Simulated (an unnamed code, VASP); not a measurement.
## Two plane-wave programs on NbN

```
Nb N
1.0
     0.00000    2.20585    2.20585
     2.20585    0.00000    2.20585
     2.20585    2.20585    0.00000
Nb N
1 1
Direct
  0.50000 0.50000 0.50000
  0.00000 0.00000 0.00000
```

Alike in both runs: task single point; functional r2SCAN; k mesh 26 × 26 × 26; occupations gaussian, width 0.15 eV; no spin polarisation.

```csv
,VASP,unnamed code
version,VASP 6.6.1,unnamed code
potentials or method,"VASP PAW PBE potentials, release 64 (Nb_sv, N)","scalar-relativistic, plane waves, PAW"
plane-wave cutoff (eV),660,500
valence electrons in the cell,18,18
```

The unnamed code gave:

* gap on the k mesh at the Fermi level (eV): none
* pressure (GPa): -0.1

Estimate VASP's values.

gap on the k mesh at the Fermi level (eV): none; pressure (GPa): 0.0.

VASP's potentials were made for PBE, not for r2SCAN. A gap of «none» marks a metal or a gap that the smearing closes. With one functional, cell and mesh, what is left measures potentials, basis and numerics.

Cost of the runs:

|  | VASP | unnamed code |
| --- | --- | --- |
| wall time | not given | 28 s |
| run on | 1 core | 1 thread |
| processor | virtual AMD Turin | Arm Neoverse V1 |
| launch command | `mpirun -np 1 vasp_std > vasp.out` | `dft run input.yaml --threads 1 --pin off --max-ram 2560MiB --backend cpu --events-out ev --progress --plain --runs-dir out` |

Each time is that of a single run on a host shared with other jobs, which can slow it. A time includes anything else that the run computed. The unnamed code was a development build. These times show the scale of the cost.
